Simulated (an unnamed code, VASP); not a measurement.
BP: VASP beside the unnamed code

```
B P
1.0
     0.00000    2.24538    2.24538
     2.24538    0.00000    2.24538
     2.24538    2.24538    0.00000
B P
1 1
Direct
  0.00000 0.00000 0.00000
  0.25000 0.25000 0.25000
```

Alike in both runs: task single point; functional LDA; k mesh 8 × 8 × 8; no spin polarisation.

|  | VASP | unnamed code |
| --- | --- | --- |
| version | VASP 6.6.1 | unnamed code |
| potentials or method | VASP PAW LDA potentials, release 64 (B, P), cutoff 500 eV | scalar-relativistic, plane waves, PAW |
| occupations | gaussian, width 0.01 eV | fixed |
| valence electrons in the cell | 8 | 8 |

```tsv
	VASP	unnamed code	unnamed code less VASP
gap on the k mesh at the Fermi level (eV)	1.18	1.18	-0.001
least direct gap on the mesh (eV)	3.43	3.43	-0.003
```

LDA's correlation is that of Perdew and Zunger in VASP and of Perdew and Wang (1992) in the unnamed code.

Run times:

|  | VASP | unnamed code |
| --- | --- | --- |
| wall time | not given | 0.3 s |
| run on | 1 core | 4 threads |
| processor | Intel Xeon 8259CL | Intel Xeon 6975P-C (Granite Rapids) |
| launch command | `mpirun -np 1 vasp_std > vasp.out` | `dft run input.yaml --threads 4 --pin off --max-ram 10240MiB --backend cpu --events-out ev --progress --plain --runs-dir out` |

Each run was timed once on a host shared with other jobs, which can slow it. A time includes anything else that the run computed. The unnamed code was a development build. These times show the scale of the cost.
